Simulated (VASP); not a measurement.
# GaAs (P6_3mc) in VASP: notebook

The runs below take GaAs through relaxation of cell and atoms, with PBEsol.

Everything below comes from runs of VASP 6.6.1. Logs are shortened: lines on timing, memory, paths and dates and some standing lists are left out, and cuts for length are marked.

### 1 The cell of the first run

It takes space group P6_3mc (No. 186, hexagonal). Conventional cell: a = 3.994 Å, b = 3.994 Å, c = 6.586 Å, α = 90.00°, β = 90.00°, γ = 120.00°. Within 3.2 Å of Ga (site symmetry 3m) lie 4 As at 2.45 to 2.46 Å. As (site symmetry 3m) has 4 Ga at 2.45 to 2.46 Å within 3.2 Å.

### 2 Relaxation of cell and atoms, PBEsol

Input file INCAR:

```
SYSTEM = GaAs
  PREC = Accurate
  ENCUT = 600
  EDIFF = 1E-6
  ISMEAR = 0
  SIGMA = 0.03
  LREAL = .False.
  LASPH = .True.
  NELM = 80
  ALGO = Normal
  ISIF = 3
  LWAVE = .False.
  LCHARG = .False.
  GGA = PS
  IBRION = 2
  NSW = 90
  EDIFFG = -0.01
  KPAR = 4
```

Input file KPOINTS:

```
regular mesh
0
Gamma
  12 12 5
  0 0 0
```

Input file POSCAR:

```
GaAs
1.0
    3.9935904400      0.0000000000      0.0000000000
   -1.9967952200      3.4585507800      0.0000000000
    0.0000000000      0.0000000000      6.5861091900
Ga As
2 2
Direct
    0.3333333300      0.6666666700      0.9999841000
    0.6666666700      0.3333333300      0.4999841000
    0.3333333300      0.6666666700      0.3740159000
    0.6666666700      0.3333333300      0.8740159000
```

Potentials or basis: VASP PAW PBE potentials, release 64 (Ga_d, As).

Started as:

```bash
cat potpaw_PBE.64/Ga_d/POTCAR potpaw_PBE.64/As/POTCAR > POTCAR
mpirun -np 4 vasp_std > vasp.out
```

OUTCAR:

```text
SYSTEM = GaAs
   PREC = Accurate
   ENCUT = 600
   EDIFF = 1E-6
   ISMEAR = 0
   LREAL = .False.
   LASPH = .True.
   NELM = 80
   ISIF = 3
   GGA = PS
   IBRION = 2
   NSW = 90
   EDIFFG = -0.01

 ion  position               nearest neighbor table
   1  0.333  0.667  1.000-   4 2.45   4 2.45   4 2.45   3 2.46
   2  0.667  0.333  0.500-   3 2.45   3 2.45   3 2.45   4 2.46
   3  0.333  0.667  0.374-   2 2.45   2 2.45   2 2.45   1 2.46
   4  0.667  0.333  0.874-   1 2.45   1 2.45   1 2.45   2 2.46

  LATTYP: Found a hexagonal cell.
 ALAT       =     3.9935904400
 C/A-ratio  =     1.6491699109

  Lattice vectors:

 A1 = (   3.9935904400,   0.0000000000,   0.0000000000)
 A2 = (  -1.9967952200,   3.4585507800,   0.0000000000)
 A3 = (   0.0000000000,   0.0000000000,   6.5861091900)

Analysis of symmetry for initial positions (statically):
=====================================================================
 Subroutine PRICEL returns:
 Original cell was already a primitive cell.

 Routine SETGRP: Setting up the symmetry group for a
 hexagonal supercell.

 Subroutine GETGRP returns: Found 12 space group operations
 (whereof  6 operations were pure point group operations)
 out of a pool of 24 trial point group operations.

The static configuration has the point symmetry C_3v.
 The point group associated with its full space group is C_6v.

Analysis of symmetry for dynamics (positions and initial velocities):
=====================================================================
 Subroutine PRICEL returns:
 Original cell was already a primitive cell.

 Routine SETGRP: Setting up the symmetry group for a
 hexagonal supercell.

 Subroutine GETGRP returns: Found 12 space group operations
 (whereof  6 operations were pure point group operations)
 out of a pool of 24 trial point group operations.

The dynamic configuration has the point symmetry C_3v.
 The point group associated with its full space group is C_6v.

 Subroutine INISYM returns: Found 12 space group operations
 (whereof  6 operations are pure point group operations),
 and found     1 'primitive' translations

----------------------------------------------------------------------------------------

                                     Primitive cell

  volume of cell :      90.9676

  direct lattice vectors                    reciprocal lattice vectors
     3.993590440  0.000000000  0.000000000     0.250401240  0.144569223  0.000000000
    -1.996795220  3.458550780  0.000000000     0.000000000  0.289138447  0.000000000
     0.000000000  0.000000000  6.586109190     0.000000000  0.000000000  0.151834713

  length of vectors
     3.993590440  3.993590446  6.586109190     0.289138447  0.289138447  0.151834713

  position of ions in fractional coordinates (direct lattice)
     0.333333330  0.666666670  0.999984100
     0.666666670  0.333333330  0.499984100
     0.333333330  0.666666670  0.374015900
     0.666666670  0.333333330  0.874015900

  ion indices of the primitive-cell ions
   primitive index   ion index
                 1           1
                 2           2
                 3           3
                 4           4

----------------------------------------------------------------------------------------

 KPOINTS: regular mesh

Automatic generation of k-mesh.
 Grid dimensions read from file:
 generate k-points for:   12   12    5

 Generating k-lattice:

  Cartesian coordinates                     Fractional coordinates (reciprocal lattice)
     0.020866770  0.012047435  0.000000000     0.083333333  0.000000000  0.000000000
     0.000000000  0.024094871  0.000000000     0.000000000  0.083333333  0.000000000
     0.000000000  0.000000000  0.030366943     0.000000000  0.000000000  0.200000000

  Length of vectors
     0.024094871  0.024094871  0.030366943

  Shift w.r.t. Gamma in fractional coordinates (k-lattice)
     0.000000000  0.000000000  0.000000000

 Subroutine IBZKPT returns following result:
 ===========================================

 Found     57 irreducible k-points:

 Following reciprocal coordinates:
            Coordinates               Weight
  0.000000  0.000000  0.000000      1.000000
  0.083333 -0.000000  0.000000      6.000000
  0.166667  0.000000  0.000000      6.000000
  0.250000  0.000000  0.000000      6.000000
  0.333333 -0.000000  0.000000      6.000000
  0.416667  0.000000  0.000000      6.000000
[... 16 lines left out ...]
  0.250000  0.000000  0.200000     12.000000
  0.333333 -0.000000  0.200000     12.000000
 [... further k-points ...]
   k-points           NKPTS =     57   k-points in BZ     NKDIM =     57   number of bands    NBANDS=     22
   number of dos      NEDOS =    301   number of ions     NIONS =      4
   total plane-waves  NPLWV =  55296
   dimension x,y,z NGX =    32 NGY =   32 NGZ =   54
   dimension x,y,z NGXF=    64 NGYF=   64 NGZF=  108
   ions per type =               2   2
   NGX,Y,Z   is equivalent  to a cutoff of  13.32, 13.32, 13.63 a.u.
   NGXF,Y,Z  is equivalent  to a cutoff of  26.64, 26.64, 27.26 a.u.
 SYSTEM =  GaAs
   PREC   = accura    normal or accurate (medium, high low for compatibility)
   ISTART =      0    job   : 0-new  1-cont  2-samecut
   ICHARG =      2    charge: 1-file 2-atom 10-const
   ISPIN  =      1    spin polarized calculation?
   LNONCOLLINEAR =      F non collinear calculations
   LSORBIT =      F    spin-orbit coupling
   LASPH  =      T    aspherical Exc in radial PAW
   ENCUT  =  600.0 eV  44.10 Ry    6.64 a.u.   7.98  7.98 13.15*2*pi/ulx,y,z
   NELM   =     80;   NELMIN=  2; NELMDL= -5     # of ELM steps
   EDIFF  = 0.1E-05   stopping-criterion for ELM
   LREAL  =      F    real-space projection
   EDIFFG = -.1E-01   stopping-criterion for IOM
   NSW    =     90    number of steps for IOM
   IBRION =      2    ionic relax: 0-MD 1-quasi-New 2-CG
   NFREE  =      1    steps in history (QN), initial steepest desc. (CG)
   ISIF   =      3    stress and relaxation
   ISYM   =      2    0-nonsym 1-usesym 2-fastsym
   POTIM  = 0.5000    time-step for ionic-motion
   TEBEG  =    0.0;   TEEND  =   0.0 temperature during run
   PSTRESS=    0.0 pullay stress
   NELECT =      36.0000    total number of electrons
   NUPDOWN=      -1.0000    fix difference up-down
   EMIN   =  10.00;   EMAX   =-10.00  energy-range for DOS
   EFERMI =   0.00;   METHOD = LEGACY
   ISMEAR =     0;   SIGMA  =   0.03  broadening in eV -4-tet -1-fermi 0-gaus
   EFERMI_NEDOS =   21; number of points for ismear=-14 and -15
   IALGO  =     38    algorithm
   IMIX   =      4    mixing-type and parameters
     AMIX     =   0.40;   BMIX     =  1.00
     AMIX_MAG =   1.60;   BMIX_MAG =  1.00
  volume/ion in A,a.u.               =      22.74       153.47
  Fermi-wavevector in a.u.,A,eV,Ry     =   1.201933  2.271323 19.655549  1.444642
  Thomas-Fermi vector in A             =   2.337728
   LORBIT       =      0    0 simple, 1 ext, 2 COOP (PROOUT), +10 PAW based schemes
   GGA     = PS    functional components
   LHFCALC =     F    Hartree Fock is set to
   AEXX    =    0.0000 exact exchange contribution
   IVDW    =     0    specifies the selected vdW correction
   LEPSILON=     F    determine dielectric tensor
   LRPA    =     F    only Hartree local field effects (RPA)
 conjugate gradient relaxation of ions
 non-spin polarized calculation
 Gauss-broadening in eV      SIGMA  =   0.03
  energy-cutoff  :      600.00
  volume of cell :       90.97
 maximum number of plane-waves:      3060
 NGX is ok and might be reduce to    32
   NGX = 15   NGY = 15   NGZ = 27

--------------------------------------- Ionic step        1  -------------------------------------------

 number of electron      35.9999993 magnetization

 Free energy of the ion-electron system (eV)
  ---------------------------------------------------
  ext. energy  EPLUGINS =         0.00000000
  ---------------------------------------------------
  free energy    TOTEN  =       -18.14105118 eV

  energy without entropy =      -18.14105118  energy(sigma->0) =      -18.14105118

------------------------ aborting loop because EDIFF is reached ----------------------------------------

  FORCE on cell =-STRESS in cart. coord.  units (eV):
  Direction    XX          YY          ZZ          XY          YZ          ZX
  --------------------------------------------------------------------------------------
  -------------------------------------------------------------------------------------
  Total       -0.0865880     -0.0865880     -0.1231523      0.0000000      0.0000000      0.0000000
  in kB       -1.5250421     -1.5250421     -2.1690345      0.0000000      0.0000000      0.0000000
  external PRESSURE =      -1.7397063 kB  Pullay stress =       0.0000000 kB

 VOLUME and BASIS-vectors are now :
 -----------------------------------------------------------------------------
  energy-cutoff  :      600.00
  volume of cell :       90.97
      direct lattice vectors                 reciprocal lattice vectors
     3.993590440  0.000000000  0.000000000     0.250401240  0.144569223  0.000000000
    -1.996795220  3.458550780  0.000000000     0.000000000  0.289138447  0.000000000
     0.000000000  0.000000000  6.586109190     0.000000000  0.000000000  0.151834713
[... 77 lines left out ...]
 POSITION                                       TOTAL-FORCE (eV/Angst)
 -----------------------------------------------------------------------------------
     -0.00000      2.30412      0.00008         0.000000      0.000000      0.002074
      1.99542      1.15206      3.28992        -0.000000      0.000000      0.002074
     -0.00000      2.30412      2.46071         0.000000      0.000000     -0.002074
      1.99542      1.15206      5.75055         0.000000      0.000000     -0.002074
 -----------------------------------------------------------------------------------
    total drift:                               -0.000009      0.000005      0.004780

  FREE ENERGIE OF THE ION-ELECTRON SYSTEM (eV)
  ---------------------------------------------------
  free  energy   TOTEN  =       -18.1411679146 eV

  energy  without entropy=      -18.1411679146  energy(sigma->0) =      -18.14116791

--------------------------------------- Ionic step        4  -------------------------------------------

 number of electron      35.9999994 magnetization

 Free energy of the ion-electron system (eV)
  ---------------------------------------------------
  ext. energy  EPLUGINS =         0.00000000
  ---------------------------------------------------
  free energy    TOTEN  =       -18.14116436 eV

  energy without entropy =      -18.14116436  energy(sigma->0) =      -18.14116436

 E-fermi :   4.0181     XC(G=0):  -9.7494

 val. band max:        3.8663089077   @ k =   0.0000   0.0000   0.0000
 cond. band min:       4.2976851492   @ k =   0.0000   0.0000   0.0000
 fundamental gap:      0.4313762415
 Fermi energy:         4.0180951546

 k-point     1 :       0.0000    0.0000    0.0000
  band No.  band energies     occupation
      1     -11.0856      2.00000
      2     -11.0057      2.00000
      3     -11.0026      2.00000
      4     -11.0026      2.00000
      5     -10.9901      2.00000
      6     -10.9901      2.00000
[... 14 lines left out ...]
     21       7.3002      0.00000
     22       7.3002      0.00000
[... 552 lines left out ...]
  band No.  band energies     occupation
      1     -11.1049      2.00000
      2     -11.0720      2.00000
      3     -10.9884      2.00000
      4     -10.9857      2.00000
      5     -10.9701      2.00000
      6     -10.9700      2.00000
[... 14 lines left out ...]
     21       7.4033      0.00000
     22       8.7675      0.00000

 [... further k-points ...]
[... 5 lines left out ...]
  --------------------------------------------------------------------------------------
  -------------------------------------------------------------------------------------
  Total        0.0335216      0.0335216      0.0391323      0.0000000      0.0000000      0.0000000
  in kB        0.5920612      0.5920612      0.6911597      0.0000000      0.0000000      0.0000000
  external PRESSURE =       0.6250940 kB  Pullay stress =       0.0000000 kB

 VOLUME and BASIS-vectors are now :
 -----------------------------------------------------------------------------
  energy-cutoff  :      600.00
  volume of cell :       90.71
      direct lattice vectors                 reciprocal lattice vectors
     3.990317874  0.000000000  0.000000000     0.250606601  0.144687788  0.000000000
    -1.995158937  3.455716655  0.000000000     0.000000000  0.289375577  0.000000000
    -0.000000000  0.000000000  6.578433129     0.000000000  0.000000000  0.152011882

 POSITION                                       TOTAL-FORCE (eV/Angst)
 -----------------------------------------------------------------------------------
     -0.00000      2.30381      0.00012        -0.000000      0.000000     -0.000735
      1.99516      1.15191      3.28934         0.000000     -0.000000     -0.000735
     -0.00000      2.30381      2.46021         0.000000     -0.000000      0.000735
      1.99516      1.15191      5.74943        -0.000000     -0.000000      0.000735
 -----------------------------------------------------------------------------------
    total drift:                               -0.000009      0.000005     -0.002648

  FREE ENERGIE OF THE ION-ELECTRON SYSTEM (eV)
  ---------------------------------------------------
  free  energy   TOTEN  =       -18.1411643626 eV

  energy  without entropy=      -18.1411643626  energy(sigma->0) =      -18.14116436

 reached required accuracy - stopping structural energy minimisation
```

Run time: 73 s. Hardware: 4 MPI ranks of Intel Xeon Platinum 8259CL at 2.50GHz (Skylake/Cascade Lake), shared host; peak memory 0.32 GiB.

What came out:

```
Free energy                           : -18.1412 eV
Relaxed volume                        : 22.68 Å³/atom
Relaxed cell                          : a = 3.990 Å, b = 3.990 Å, c = 6.578 Å, α = 90.00°, β = 90.00°, γ = 120.00°
Space group after relaxing (to 0.1 Å) : P6_3mc (No. 186)
Energy gained by relaxing             : 0.0 meV/atom
Ionic steps                           : 4
Pressure after relaxing               : 0.1 GPa
Band gap on the k mesh                : 0.43 eV
```

The path:
| step | energy change (eV) | largest force (eV/Å) | pressure (GPa) | volume (Å³) |
| --- | --- | --- | --- | --- |
| 1 | 0.0000 | 0.0060 | -0.17 | 90.97 |
| 2 | -0.0001 | 0.0022 | 0.13 | 90.64 |
| 3 | -0.0001 | 0.0021 | -0.08 | 90.75 |
| 4 | -0.0001 | 0.0007 | 0.06 | 90.71 |

Final structure:
```cif
data_structure
_symmetry_space_group_name_H-M 'P 1'
_symmetry_Int_Tables_number 1
_cell_length_a 3.9903
_cell_length_b 3.9903
_cell_length_c 6.5784
_cell_angle_alpha 90.000
_cell_angle_beta 90.000
_cell_angle_gamma 120.000
_cell_volume 90.71
loop_
_atom_site_label
_atom_site_type_symbol
_atom_site_fract_x
_atom_site_fract_y
_atom_site_fract_z
_atom_site_occupancy
Ga1 Ga 0.33333 0.66667 0.00002 1
Ga2 Ga 0.66667 0.33333 0.50002 1
As1 As 0.33333 0.66667 0.37398 1
As2 As 0.66667 0.33333 0.87398 1
```

Levels at points of the mesh, in eV from the valence-band top:
```tsv
k point	band 15	band 16	band 17	band 18	band 19	band 20	band 21	band 22
(0.00, 0.00, 0.00)	-1.26	-0.19	0.00	0.00	0.43	0.64	3.43	3.43
(0.50, 0.00, 0.00)	-4.17	-2.75	-2.47	-1.23	1.22	2.24	3.70	4.50
```

Caveat: the PAW data sets were made with another functional, which shifts forces and pressure a little; an odd mesh through Γ misses points on the zone boundary, where band edges can lie.

(Part 1 of 2 ends here.)
